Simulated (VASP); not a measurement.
**Cr: single point with r2SCAN**

Cr:

```
Cr
1.0
     1.14846   -2.46332    0.00000
     1.14846    2.46332    0.00000
     0.00000    0.00000    4.09722
Cr
2
Cartesian
  1.1485 1.8204 3.0729
  1.1485 -1.8204 1.0243
```

```yaml
Program: VASP 6.6.1
Task: single point
Functional: r2SCAN
Potentials_or_basis: VASP PAW PBE potentials, release 64 (Cr_pv)
Cutoff: 520 eV
k_mesh: 20 × 20 × 10
Occupations: gaussian, width 0.1 eV
Spin: no spin polarisation
```

* Pressure: 0.8 GPa
* Band gap on the k mesh: zero (band 12 reaches 11.21 eV, above the bottom of band 13 at 10.48 eV)

Stress tensor (GPa, compression positive):
```
1.08 0.00 0.00
0.00 0.65 0.00
0.00 0.00 0.75
```

Levels at points of the mesh, in eV from the Fermi level:
| k point | band 9 | band 10 | band 11 | band 12 | band 13 | band 14 | band 15 | band 16 |
| --- | --- | --- | --- | --- | --- | --- | --- | --- |
| (0.00, 0.00, 0.00) | -2.31 | -2.13 | -0.88 | 0.20 | 0.68 | 1.15 | 1.19 | 1.90 |
| (0.50, 0.00, 0.00) | -3.86 | -1.32 | -0.44 | 0.03 | 0.27 | 1.98 | 2.07 | 2.34 |
| (0.50, 0.50, 0.00) | -2.86 | -2.65 | -2.14 | -1.61 | 0.75 | 2.26 | 2.75 | 2.94 |
| (0.00, 0.00, 0.50) | -2.14 | -2.14 | -1.22 | -1.22 | 0.72 | 0.72 | 0.75 | 0.75 |
| (0.50, 0.00, 0.50) | -2.44 | -2.44 | 0.10 | 0.10 | 1.37 | 1.37 | 2.38 | 2.38 |
| (0.50, 0.50, 0.50) | -2.96 | -2.96 | 0.08 | 0.08 | 1.74 | 1.74 | 2.50 | 2.50 |

It took 5.5 min on 1 thread of Intel(R) Xeon(R) 6975P-C (Granite Rapids), on a shared host, peak memory 0.33 GiB.

Caveat: the PAW data sets were made with another functional, which shifts forces and pressure a little; the run has no spin polarisation. Spin polarisation is off, so any magnetic state and its effect on volume and gap are missing.
